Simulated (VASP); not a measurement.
# Ti (Fm-3m) in VASP: a series of runs, part 2 of 2

VASP 6.6.1.

## 4. Elastic constants, PBEsol

File INCAR:

```
SYSTEM = Ti
  ALGO = Normal
  EDIFF = 1E-8
  ENCUT = 600
  GGA = PS
  IBRION = 6
  ISIF = 3
  ISMEAR = -1
  LASPH = .True.
  LCHARG = .True.
  LREAL = .False.
  LWAVE = .False.
  NBANDS = 12
  NELM = 80
  NFREE = 2
  NSW = 1
  POTIM = 0.015
  PREC = Accurate
  SIGMA = 0.05
```

File KPOINTS:

```
k-points
0
Gamma
  8 8 8
  0 0 0
```

File POSCAR:

```
Ti
1.0
    0.0000000000      2.0300000000      2.0300000000
    2.0300000000      0.0000000000      2.0300000000
    2.0300000000      2.0300000000      0.0000000000
Ti
1
Direct
    0.0000000000      0.0000000000      0.0000000000
```

Potentials or basis: VASP PAW PBE potentials, release 64 (Ti_sv).

Started as:

```sh
$ cat potpaw_PBE.64/Ti_sv/POTCAR > POTCAR
$ mpirun -np 1 vasp_std > vasp.out
```

OUTCAR:

```text
SYSTEM = Ti
   EDIFF = 1E-8
   ENCUT = 600
   GGA = PS
   IBRION = 6
   ISIF = 3
   ISMEAR = -1
   LASPH = .True.
   LREAL = .False.
   NELM = 80
   NFREE = 2
   NSW = 1
   POTIM = 0.015
   PREC = Accurate

 ion  position               nearest neighbor table
   1  0.000  0.000  0.000-

  LATTYP: Found a face centered cubic cell.
 ALAT       =     4.0600000000

  Lattice vectors:

 A1 = (   0.0000000000,   2.0300000000,   2.0300000000)
 A2 = (   2.0300000000,   0.0000000000,   2.0300000000)
 A3 = (   2.0300000000,   2.0300000000,   0.0000000000)

Analysis of symmetry for initial positions (statically):
=====================================================================
 Subroutine PRICEL returns:
 Original cell was already a primitive cell.

 Routine SETGRP: Setting up the symmetry group for a
 face centered cubic supercell.

 Subroutine GETGRP returns: Found 48 space group operations
 (whereof 48 operations were pure point group operations)
 out of a pool of 48 trial point group operations.

The static configuration has the point symmetry O_h .

Analysis of symmetry for dynamics (positions and initial velocities):
=====================================================================
 Subroutine PRICEL returns:
 Original cell was already a primitive cell.

 Routine SETGRP: Setting up the symmetry group for a
 face centered cubic supercell.

 Subroutine GETGRP returns: Found 48 space group operations
 (whereof 48 operations were pure point group operations)
 out of a pool of 48 trial point group operations.

The dynamic configuration has the point symmetry O_h .

 Subroutine INISYM returns: Found 48 space group operations
 (whereof 48 operations are pure point group operations),
 and found     1 'primitive' translations

----------------------------------------------------------------------------------------

                                     Primitive cell

  volume of cell :      16.7309

  direct lattice vectors                    reciprocal lattice vectors
     0.000000000  2.030000000  2.030000000    -0.246305419  0.246305419  0.246305419
     2.030000000  0.000000000  2.030000000     0.246305419 -0.246305419  0.246305419
     2.030000000  2.030000000  0.000000000     0.246305419  0.246305419 -0.246305419

  length of vectors
     2.870853532  2.870853532  2.870853532     0.426613499  0.426613499  0.426613499

  position of ions in fractional coordinates (direct lattice)
     0.000000000  0.000000000  0.000000000

  ion indices of the primitive-cell ions
   primitive index   ion index
                 1           1

----------------------------------------------------------------------------------------

[... 218 lines left out ...]
  energy  without entropy=       -8.2704726968  energy(sigma->0) =       -8.27736809

[... ionic steps 4 to 12 ...]

--------------------------------------- Ionic step       13  -------------------------------------------

 number of electron      12.0000001 magnetization

------------------------ aborting loop because EDIFF is reached ----------------------------------------
[... 65 lines left out ...]
--------------------------------------- Ionic step       15  -------------------------------------------

 number of electron      12.0000001 magnetization

 Free energy of the ion-electron system (eV)
  ---------------------------------------------------
  ext. energy  EPLUGINS =         0.00000000
  ---------------------------------------------------
  free energy    TOTEN  =        -8.28514211 eV

  energy without entropy =       -8.27149307  energy(sigma->0) =       -8.27831759

 E-fermi :   8.5169     XC(G=0): -11.8170

 val. band max:        8.4502941098   @ k =  -0.2500   0.2500   0.0000
 cond. band min:       8.5623284681   @ k =   0.2500   0.0000   0.0000
 fundamental gap:      0.1120343583
 Fermi energy:         8.5169296108

 k-point     1 :       0.0000    0.0000    0.0000
  band No.  band energies     occupation
      1     -47.9295      2.00000
      2     -23.8373      2.00000
      3     -23.8373      2.00000
      4     -23.8373      2.00000
      5       2.3126      2.00000
      6       9.3865      0.00000
      7       9.3865      0.00000
      8       9.3865      0.00000
      9      11.0967      0.00000
     10      11.0967      0.00000
     11      23.9647      0.00000
     12      28.5913      0.00000
[... 331 lines left out ...]
 k-point    24 :      -0.3750    0.2500    0.1250
  band No.  band energies     occupation
      1     -47.7608      2.00000
      2     -24.4944      2.00000
      3     -24.1348      2.00000
      4     -23.9975      2.00000
      5       6.8624      2.00000
      6       7.6950      2.00000
      7       8.7663      0.01356
      8      10.1254      0.00000
      9      12.0838      0.00000
     10      14.3347      0.00000
     11      16.8707      0.00000
     12      22.4304      0.00000

 [... further k-points ...]
[... 5 lines left out ...]
  --------------------------------------------------------------------------------------
  -------------------------------------------------------------------------------------
  Total       -0.0614514     -0.0614514     -0.0614514      0.0000000     -0.0000000      0.0000000
  in kB       -5.8846943     -5.8846943     -5.8846943      0.0000000     -0.0000000      0.0000000
  external PRESSURE =      -5.8846943 kB  Pullay stress =       0.0000000 kB
[... 16 lines left out ...]
  FREE ENERGIE OF THE ION-ELECTRON SYSTEM (eV)
  ---------------------------------------------------
  free  energy   TOTEN  =        -8.2851421099 eV

  energy  without entropy=       -8.2714930675  energy(sigma->0) =       -8.27831759

 INTERNAL STRAIN TENSORS FROM STRAINED CELLS
 ============================================

 INTERNAL STRAIN TENSOR FOR ION    1 for displacements in x,y,z  (eV/Angst):
          X           Y           Z          XY          YZ          ZX
  --------------------------------------------------------------------------------
  x    -0.00000     0.00000     0.00000    -0.00000     0.00000    -0.00000
  y     0.00000     0.00000     0.00000     0.00000     0.00000     0.00000
  z     0.00000    -0.00000    -0.00000     0.00000     0.00000     0.00000

 INTERNAL STRAIN TENSORS FROM DISPLACED ATOMS
 ============================================

 INTERNAL STRAIN TENSOR FOR ION    1 for displacements in x,y,z  (eV/Angst):
          X           Y           Z          XY          YZ          ZX
  --------------------------------------------------------------------------------
  x     0.00000     0.00000     0.00000     0.00000     0.00000     0.00000
  y     0.00000     0.00000     0.00000     0.00000     0.00000     0.00000
  z     0.00000     0.00000     0.00000     0.00000     0.00000     0.00000

 Eigenvectors and eigenvalues of the dynamical matrix
 ----------------------------------------------------

   1 f  =    0.000000 THz     0.000000 2PiTHz    0.000000 cm-1     0.000000 meV
             X         Y         Z           dx          dy          dz
      0.000000  0.000000  0.000000     1.000000    0.000000    0.000000

   2 f  =    0.000000 THz     0.000000 2PiTHz    0.000000 cm-1     0.000000 meV
             X         Y         Z           dx          dy          dz
      0.000000  0.000000  0.000000     0.000000    1.000000    0.000000

   3 f  =    0.000000 THz     0.000000 2PiTHz    0.000000 cm-1     0.000000 meV
             X         Y         Z           dx          dy          dz
      0.000000  0.000000  0.000000     0.000000    0.000000    1.000000

--------------------------------------------------------------------------------------------------------

 ELASTIC MODULI CONTR FROM IONIC RELAXATION (kBar)
 Direction    XX          YY          ZZ          XY          YZ          ZX
 --------------------------------------------------------------------------------
 XX           0.0000      0.0000      0.0000      0.0000      0.0000      0.0000
 YY           0.0000      0.0000      0.0000      0.0000      0.0000      0.0000
 ZZ           0.0000      0.0000      0.0000      0.0000      0.0000      0.0000
 XY           0.0000      0.0000      0.0000      0.0000      0.0000      0.0000
 YZ           0.0000      0.0000      0.0000      0.0000      0.0000      0.0000
 ZX           0.0000      0.0000      0.0000      0.0000      0.0000      0.0000
 --------------------------------------------------------------------------------

 TOTAL ELASTIC MODULI (kBar)
 Direction    XX          YY          ZZ          XY          YZ          ZX
 --------------------------------------------------------------------------------
 XX        1466.1162    913.5704    913.5704     -0.0000     -0.0000     -0.0000
 YY         913.5704   1466.1162    913.5704     -0.0000     -0.0000     -0.0000
 ZZ         913.5704    913.5704   1466.1162     -0.0000      0.0000     -0.0000
 XY          -0.0000     -0.0000     -0.0000    427.6749      0.0000      0.0000
 YZ          -0.0000     -0.0000      0.0000      0.0000    427.6749      0.0000
 ZX          -0.0000     -0.0000     -0.0000      0.0000      0.0000    427.6749
 --------------------------------------------------------------------------------
```

stdout:

```text
POSCAR found type information on POSCAR Ti
 POSCAR found :  1 types and       1 ions
 scaLAPACK will be used
 -----------------------------------------------------------------------------
|                                                                             |
|                                                                             |
|     You enforced a specific xc type in the INCAR file but a different       |
|     I HOPE YOU KNOW WHAT YOU ARE DOING!                                     |
|                                                                             |
 -----------------------------------------------------------------------------

 LDA part: xc-table for (Slater+PW92), standard interpolation
 POSCAR, INCAR and KPOINTS ok, starting setup
 FFT: planning ... GRIDC
 FFT: planning ... GRID_SOFT
 FFT: planning ... GRID
 WAVECAR not read
 entering main loop
 Found     1 degrees of freedom:
 Adding 6 more for cell shape distortion
 Finite differences POTIM= 0.01500 DOF=   7
 bond charge predicted
 Finite differences progress:
 bond charge predicted
 Finite differences progress:
 bond charge predicted
 Finite differences progress:
 bond charge predicted
 Finite differences progress:
 bond charge predicted
 Finite differences progress:
 bond charge predicted
 Finite differences progress:
 bond charge predicted
 Finite differences progress:
 bond charge predicted
 Finite differences progress:
 bond charge predicted
 Finite differences progress:
 bond charge predicted
 Finite differences progress:
 bond charge predicted
 Finite differences progress:
 bond charge predicted
 Finite differences progress:
 bond charge predicted
 Finite differences progress:
 bond charge predicted
 Finite differences progress:
```

It took 9.5 min on 1 thread of AMD EPYC 7R13, shared host; peak memory 0.16 GiB.

What came out:

| Quantity | Value |
| --- | --- |
| Elastic constants C11, C12, C44 | 146, 91, 43 GPa |
| Voigt bulk modulus | 109 GPa |

Elastic tensor in Voigt notation (GPa, in the Cartesian axes of the cell as first typed):
```
146  91  91   0   0   0
 91 146  91   0   0   0
 91  91 146   0   0   0
  0   0   0  43   0   0
  0   0   0   0  43   0
  0   0   0   0   0  43
```

Clamped-ion elastic tensor (GPa):
```
146  91  91   0   0   0
 91 146  91   0   0   0
 91  91 146   0   0   0
  0   0   0  43   0   0
  0   0   0   0  43   0
  0   0   0   0   0  43
```

On the elastic constants: the cell is under a tension of 0.59 GPa (a pressure of −0.59 GPa), the mean of the first three numbers on OUTCAR's first "in kB" line. That line isn't among those quoted here. By the convention of its IBRION = 6 tables, VASP leaves the pressure out of the nine constants of the upper-left block (C11, C12, …, C33). The slopes of stress against strain, which give the moduli and decide stability, include it. So 0.59 GPa was taken from those nine, and the others, such as C44, are unchanged. That makes C11 146 GPa in place of 147, and the Voigt bulk modulus 109 GPa in place of 110. The table in the OUTCAR excerpt is as VASP printed it.

Caveat: the PAW data sets were made with another functional, which shifts forces and pressure a little.

## 5. Elastic constants, PBEsol+D3(BJ)

File INCAR:

```
SYSTEM = Ti
ALGO = Fast
EDIFF = 1E-8
ENCUT = 600
GGA = PS
IBRION = 6
ISIF = 3
ISMEAR = -1
IVDW = 12
LASPH = .True.
LCHARG = .False.
LREAL = .False.
LWAVE = .False.
NBANDS = 12
NELM = 60
NFREE = 2
NSW = 1
POTIM = 0.015
PREC = Accurate
SIGMA = 0.15
```

File KPOINTS:

```
k-points
0
Gamma
  9 9 9
  0 0 0
```

POSCAR is that of step 4.

Started as:

```sh
$ cat potpaw_PBE.64/Ti_sv/POTCAR > POTCAR
$ mpirun -np 1 vasp_std > vasp.out
```

It took 3.6 min on 1 thread of Intel Xeon 6975P-C (Granite Rapids), shared host; peak memory 0.23 GiB.

It converged, with:

| Item | Value |
| --- | --- |
| Elastic constants C11, C12, C44 | 109, 96, 60 GPa |
| Voigt bulk modulus | 100 GPa |
| Dispersion energy per atom | -0.623 eV |

Elastic tensor in Voigt notation (GPa, in the Cartesian axes of the cell as first typed):
```
109  96  96   0   0   0
 96 109  96   0   0   0
 96  96 109   0   0   0
  0   0   0  60   0   0
  0   0   0   0  60   0
  0   0   0   0   0  60
```

Clamped-ion elastic tensor (GPa):
```
109  96  96   0   0   0
 96 109  96   0   0   0
 96  96 109   0   0   0
  0   0   0  60   0   0
  0   0   0   0  60   0
  0   0   0   0   0  60
```

On the elastic constants: here the cell is under a tension of 5.9 GPa (a pressure of −5.9 GPa), so 5.9 GPa was taken from the nine constants of the upper-left block (C11, C12, …, C33). That makes C11 109 GPa in place of 115, and the Voigt bulk modulus 100 GPa in place of 106.

Caveat: the cell is under stress, which shifts elastic constants; the PAW data sets were made with another functional, which shifts forces and pressure a little.
